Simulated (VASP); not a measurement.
# B2Ru3 (P-3m1) in VASP: notebook, part 3 of 3

VASP 6.6.1. The steps go on from the part before.

### 4 Relaxation of cell and atoms, PBE

This run uses another cell than the first one, of 11.12 Å³/atom.

INCAR reads:

```
  PREC = Accurate
  ENCUT = 600
  EDIFF = 1E-6
  ISMEAR = 0
  SIGMA = 0.1
  LREAL = False
  LASPH = True
  NELM = 100
  ALGO = Fast
  ISIF = 3
  LWAVE = False
  LCHARG = False
  GGA = PE
  IBRION = 2
  NSW = 100
  EDIFFG = -0.01
```

KPOINTS reads:

```
regular mesh
0
Gamma
  12 12 6
```

POSCAR reads:

```
B2Ru3
1.0
    2.9355933023      0.0000000000      0.0000000000
   -1.4677966512      2.5422983750      0.0000000000
    0.0000000000      0.0000000000      7.4484543506
B Ru
2 3
Direct
    0.6666666667      0.3333333333      0.8106839029
    0.3333333333      0.6666666667      0.1893160971
    0.6666666667      0.3333333333      0.3563534738
    0.3333333333      0.6666666667      0.6436465262
    0.0000000000      0.0000000000      0.0000000000
```

Potentials or basis: VASP PAW PBE potentials, release 64 (B, Ru_pv).

Run with:

```bash
cat potpaw_PBE.64/B/POTCAR potpaw_PBE.64/Ru_pv/POTCAR > POTCAR
mpirun -np 1 vasp_std > vasp.out
```

OUTCAR:

```text
PREC = Accurate
   ENCUT = 600
   EDIFF = 1E-6
   ISMEAR = 0
   LREAL = False
   LASPH = True
   NELM = 100
   ISIF = 3
   GGA = PE
   IBRION = 2
   NSW = 100
   EDIFFG = -0.01

 ion  position               nearest neighbor table
   1  0.667  0.333  0.811-   4 2.10   4 2.10   4 2.10   5 2.20   5 2.20   5 2.20
   2  0.333  0.667  0.189-   3 2.10   3 2.10   3 2.10   5 2.20   5 2.20   5 2.20
   3  0.667  0.333  0.356-   2 2.10   2 2.10   2 2.10   4 2.73   4 2.73   4 2.73   5 3.15   5 3.15
                             5 3.15
   4  0.333  0.667  0.644-   1 2.10   1 2.10   1 2.10   3 2.73   3 2.73   3 2.73   5 3.15   5 3.15
                             5 3.15
   5  0.000  0.000  0.000-   1 2.20   2 2.20   1 2.20   2 2.20   1 2.20   2 2.20   3 3.15   4 3.15
                             3 3.15   4 3.15   4 3.15   3 3.15

  LATTYP: Found a hexagonal cell.
 ALAT       =     2.9355933023
 C/A-ratio  =     2.5372909608

  Lattice vectors:

 A1 = (   2.9355933023,   0.0000000000,   0.0000000000)
 A2 = (  -1.4677966512,   2.5422983750,   0.0000000000)
 A3 = (   0.0000000000,   0.0000000000,   7.4484543506)

Analysis of symmetry for initial positions (statically):
=====================================================================
 Subroutine PRICEL returns:
 Original cell was already a primitive cell.

 Routine SETGRP: Setting up the symmetry group for a
 hexagonal supercell.

 Subroutine GETGRP returns: Found 12 space group operations
 (whereof 12 operations were pure point group operations)
 out of a pool of 24 trial point group operations.

The static configuration has the point symmetry D_3d.

Analysis of symmetry for dynamics (positions and initial velocities):
=====================================================================
 Subroutine PRICEL returns:
 Original cell was already a primitive cell.

 Routine SETGRP: Setting up the symmetry group for a
 hexagonal supercell.

 Subroutine GETGRP returns: Found 12 space group operations
 (whereof 12 operations were pure point group operations)
 out of a pool of 24 trial point group operations.

The dynamic configuration has the point symmetry D_3d.

 Subroutine INISYM returns: Found 12 space group operations
 (whereof 12 operations are pure point group operations),
 and found     1 'primitive' translations

----------------------------------------------------------------------------------------

                                     Primitive cell

  volume of cell :      55.5890

  direct lattice vectors                    reciprocal lattice vectors
     2.935593302  0.000000000  0.000000000     0.340646642  0.196672430  0.000000000
    -1.467796651  2.542298375  0.000000000     0.000000000  0.393344861  0.000000000
     0.000000000  0.000000000  7.448454351     0.000000000  0.000000000  0.134256042

  length of vectors
     2.935593302  2.935593302  7.448454351     0.393344861  0.393344861  0.134256042

  position of ions in fractional coordinates (direct lattice)
     0.666666667  0.333333333  0.810683903
     0.333333333  0.666666667  0.189316097
     0.666666667  0.333333333  0.356353474
     0.333333333  0.666666667  0.643646526
     0.000000000  0.000000000  0.000000000

  ion indices of the primitive-cell ions
   primitive index   ion index
[... 71 lines left out ...]
   ISPIN  =      1    spin polarized calculation?
   LNONCOLLINEAR =      F non collinear calculations
   LSORBIT =      F    spin-orbit coupling
   LASPH  =      T    aspherical Exc in radial PAW
   ENCUT  =  600.0 eV  44.10 Ry    6.64 a.u.   5.86  5.86 14.88*2*pi/ulx,y,z
   NELM   =    100;   NELMIN=  2; NELMDL= -5     # of ELM steps
   EDIFF  = 0.1E-05   stopping-criterion for ELM
   LREAL  =      F    real-space projection
   EDIFFG = -.1E-01   stopping-criterion for IOM
   NSW    =    100    number of steps for IOM
   IBRION =      2    ionic relax: 0-MD 1-quasi-New 2-CG
   NFREE  =      1    steps in history (QN), initial steepest desc. (CG)
   ISIF   =      3    stress and relaxation
   ISYM   =      2    0-nonsym 1-usesym 2-fastsym
   POTIM  = 0.5000    time-step for ionic-motion
   TEBEG  =    0.0;   TEEND  =   0.0 temperature during run
   PSTRESS=    0.0 pullay stress
   NELECT =      48.0000    total number of electrons
   NUPDOWN=      -1.0000    fix difference up-down
   EMIN   =  10.00;   EMAX   =-10.00  energy-range for DOS
   EFERMI =   0.00;   METHOD = LEGACY
   ISMEAR =     0;   SIGMA  =   0.10  broadening in eV -4-tet -1-fermi 0-gaus
   EFERMI_NEDOS =   21; number of points for ismear=-14 and -15
   IALGO  =     68    algorithm
   IMIX   =      4    mixing-type and parameters
     AMIX     =   0.40;   BMIX     =  1.00
     AMIX_MAG =   1.60;   BMIX_MAG =  1.00
  volume/ion in A,a.u.               =      11.12        75.03
  Fermi-wavevector in a.u.,A,eV,Ry     =   1.558927  2.945944 33.065596  2.430253
  Thomas-Fermi vector in A             =   2.662360
   LORBIT       =      0    0 simple, 1 ext, 2 COOP (PROOUT), +10 PAW based schemes
   GGA     = PE    functional components
   LHFCALC =     F    Hartree Fock is set to
   AEXX    =    0.0000 exact exchange contribution
   IVDW    =     0    specifies the selected vdW correction
   LEPSILON=     F    determine dielectric tensor
   LRPA    =     F    only Hartree local field effects (RPA)
 conjugate gradient relaxation of ions
 non-spin polarized calculation
 RMM-DIIS sequential band-by-band and
 Gauss-broadening in eV      SIGMA  =   0.10
  energy-cutoff  :      600.00
  volume of cell :       55.59
 maximum number of plane-waves:      1878
   NGX = 11   NGY = 11   NGZ = 29

--------------------------------------- Ionic step        1  -------------------------------------------

 number of electron      47.9999991 magnetization

 Free energy of the ion-electron system (eV)
  ---------------------------------------------------
  ext. energy  EPLUGINS =         0.00000000
  ---------------------------------------------------
  free energy    TOTEN  =       -41.11052684 eV

  energy without entropy =      -41.08066122  energy(sigma->0) =      -41.09559403

------------------------ aborting loop because EDIFF is reached ----------------------------------------

  FORCE on cell =-STRESS in cart. coord.  units (eV):
  Direction    XX          YY          ZZ          XY          YZ          ZX
  --------------------------------------------------------------------------------------
  -------------------------------------------------------------------------------------
  Total        0.0203837      0.0203837      0.1921477     -0.0000000      0.0000000     -0.0000000
  in kB        0.5874975      0.5874975      5.5380556     -0.0000000      0.0000000     -0.0000000
  external PRESSURE =       2.2376835 kB  Pullay stress =       0.0000000 kB
[... 98 lines left out ...]
  FREE ENERGIE OF THE ION-ELECTRON SYSTEM (eV)
  ---------------------------------------------------
  free  energy   TOTEN  =       -41.1138079396 eV

  energy  without entropy=      -41.0852202357  energy(sigma->0) =      -41.09951409

[... ionic steps 4 to 9 ...]

--------------------------------------- Ionic step       10  -------------------------------------------

 number of electron      48.0000002 magnetization

------------------------ aborting loop because EDIFF is reached ----------------------------------------
[... 73 lines left out ...]
--------------------------------------- Ionic step       12  -------------------------------------------

 number of electron      48.0000003 magnetization

 Free energy of the ion-electron system (eV)
  ---------------------------------------------------
  ext. energy  EPLUGINS =         0.00000000
  ---------------------------------------------------
  free energy    TOTEN  =       -41.11713408 eV

  energy without entropy =      -41.08982478  energy(sigma->0) =      -41.10347943

 E-fermi :  11.2258     XC(G=0): -13.4829

 val. band max:       11.2219074760   @ k =   0.0000   0.0833   0.1667
 cond. band min:      11.2273714340   @ k =   0.1667   0.0000   0.5000
 fundamental gap:      0.0054639580
 Fermi energy:        11.2258099028

 k-point     1 :       0.0000    0.0000    0.0000
  band No.  band energies     occupation
      1     -32.0240      2.00000
      2     -31.8061      2.00000
      3     -31.6305      2.00000
      4     -31.6305      2.00000
      5     -31.6231      2.00000
      6     -31.6231      2.00000
[... 733 lines left out ...]
     27      11.6736      0.00000
     28      13.3893      0.00000

 [... further k-points ...]

------------------------ aborting loop because EDIFF is reached ----------------------------------------

  FORCE on cell =-STRESS in cart. coord.  units (eV):
  Direction    XX          YY          ZZ          XY          YZ          ZX
  --------------------------------------------------------------------------------------
  -------------------------------------------------------------------------------------
  Total        0.0167805      0.0167805      0.0275295     -0.0000000      0.0000000      0.0000000
  in kB        0.4849635      0.4849635      0.7956139     -0.0000000      0.0000000      0.0000000
  external PRESSURE =       0.5885136 kB  Pullay stress =       0.0000000 kB
[... 20 lines left out ...]
  FREE ENERGIE OF THE ION-ELECTRON SYSTEM (eV)
  ---------------------------------------------------
  free  energy   TOTEN  =       -41.1171340783 eV

  energy  without entropy=      -41.0898247791  energy(sigma->0) =      -41.10347943

 reached required accuracy - stopping structural energy minimisation
```

OSZICAR:

```text
N       E                     dE             d eps       ncg     rms          rms(c)
DAV:   1     0.559410257031E+03    0.55941E+03   -0.30688E+04  5608   0.202E+03
DAV:   2    -0.206055367629E+02   -0.58002E+03   -0.56652E+03  5880   0.567E+02
DAV:   3    -0.456469210769E+02   -0.25041E+02   -0.24034E+02  7120   0.106E+02
DAV:   4    -0.461964074665E+02   -0.54949E+00   -0.54293E+00  6528   0.140E+01
[... 118 lines left out ...]
RMM:   3    -0.411172678329E+02   -0.14632E-03   -0.76616E-04  5722   0.161E-01    0.106E-01
RMM:   4    -0.411171471577E+02    0.12068E-03   -0.17921E-04  5624   0.889E-02    0.257E-02
RMM:   5    -0.411171352228E+02    0.11935E-04   -0.11107E-04  5660   0.596E-02    0.134E-02
RMM:   6    -0.411171345891E+02    0.63371E-06   -0.23870E-05  5595   0.342E-02    0.501E-03
RMM:   7    -0.411171340783E+02    0.51081E-06   -0.59579E-06  4417   0.139E-02
  12 F= -.41117134E+02 E0= -.41103479E+02  d E =-.179815E-04
```

CONTCAR:

```text
B2Ru3
   1.00000000000000
     2.9135081119028006    0.0000000000004338   -0.0000000000000000
    -1.4567540560006484    2.5231720390677430    0.0000000000000000
     0.0000000000000000    0.0000000000000000    7.5412486524534845
  B               Ru
     2     3
Direct
     0.6666666667000030    0.3333333332999970    0.8115972868504101
     0.3333333332999970    0.6666666667000030    0.1884027131495898
     0.6666666667000030    0.3333333332999970    0.3586993726903165
     0.3333333332999970    0.6666666667000030    0.6413006273096834
     0.0000000000000000    1.0000000000000000    1.0000000000000000

  0.00000000E+00  0.00000000E+00  0.00000000E+00
  0.00000000E+00  0.00000000E+00  0.00000000E+00
  0.00000000E+00  0.00000000E+00  0.00000000E+00
  0.00000000E+00  0.00000000E+00  0.00000000E+00
  0.00000000E+00  0.00000000E+00  0.00000000E+00
```

Wall time 45 min (1 thread of Intel Xeon 8259CL, shared host); peak memory 0.28 GiB.

Results:

```
Free energy                           : -41.1171 eV
Relaxed volume                        : 11.09 Å³/atom
Relaxed cell                          : a = 2.914 Å, b = 2.914 Å, c = 7.541 Å, α = 90.00°, β = 90.00°, γ = 120.00°
Space group after relaxing (to 0.1 Å) : P-3m1 (No. 164)
Energy gained by relaxing             : 1.3 meV/atom
Ionic steps                           : 12
Pressure after relaxing               : 0.1 GPa
Largest force after relaxing          : 0.004 eV/Å
Band gap on the k mesh                : zero (bands 24 and 25 overlap by 1.90 eV)
```

Forces in eV/Å, atoms in the order of the input:
```
B    0.000  0.000  0.004
B    0.000  0.000 -0.004
Ru   0.000  0.000 -0.004
Ru   0.000  0.000  0.004
Ru   0.000  0.000  0.000
```

Step by step:
| step | energy change (eV) | largest force (eV/Å) | pressure (GPa) | volume (Å³) |
| --- | --- | --- | --- | --- |
| 1 | 0.0000 | 0.2132 | 0.22 | 55.59 |
| 2 | -0.0033 | 0.0106 | -0.85 | 55.71 |
| 3 | -0.0033 | 0.0220 | -0.82 | 55.71 |
| 4 | -0.0040 | 0.0523 | 0.99 | 55.31 |
| 5 | -0.0043 | 0.0355 | 0.36 | 55.45 |
| 6 | -0.0056 | 0.0307 | 0.24 | 55.43 |
| 7 | -0.0064 | 0.0491 | 0.16 | 55.40 |
| 8 | -0.0064 | 0.0541 | 0.15 | 55.40 |
| 9 | -0.0065 | 0.0109 | -0.25 | 55.50 |
| 10 | -0.0066 | 0.0144 | -0.15 | 55.46 |
| 11 | -0.0065 | 0.0227 | 0.31 | 55.39 |
| 12 | -0.0066 | 0.0038 | 0.06 | 55.44 |

Final structure:
```xyz
5
Lattice="2.9135 0.0000 0.0000 -1.4568 2.5232 0.0000 0.0000 0.0000 7.5412" Properties=species:S:1:pos:R:3 pbc="T T T"
B     1.4568    0.8411    6.1205
B     0.0000    1.6821    1.4208
Ru    1.4568    0.8411    2.7050
Ru    0.0000    1.6821    4.8362
Ru   -1.4568    2.5232    7.5412
```

### 5 Summary

```tsv
task	cell	k mesh	cutoff (eV)	smearing	gap on the mesh (eV)	pressure (GPa)	largest force (eV/Å)
single point	a = 2.914, b = 2.914, c = 7.541 Å, angles 90.0, 90.0, 120.0°, 5 atoms, atomic positions A	12 × 12 × 6	520	gaussian 0.1 eV	none	0.1	0.03
single point	a = 2.914, b = 5.047, c = 7.541 Å, 10 atoms, atomic positions B	8 × 4 × 4	520	gaussian 0.2 eV	none	0.4	0.05
relaxation of cell and atoms	relaxed from a = 2.936, b = 2.936, c = 7.448 Å, angles 90.0, 90.0, 120.0°, 5 atoms, atomic positions C	12 × 12 × 6	600	gaussian 0.1 eV	none	0.1	-
```

Alike in all rows: level PBE; potentials or basis VASP PAW PBE potentials, release 64 (B, Ru_pv); no spin polarisation.

Total energies depend on the potentials used, so only differences within one code and one set of settings carry meaning.
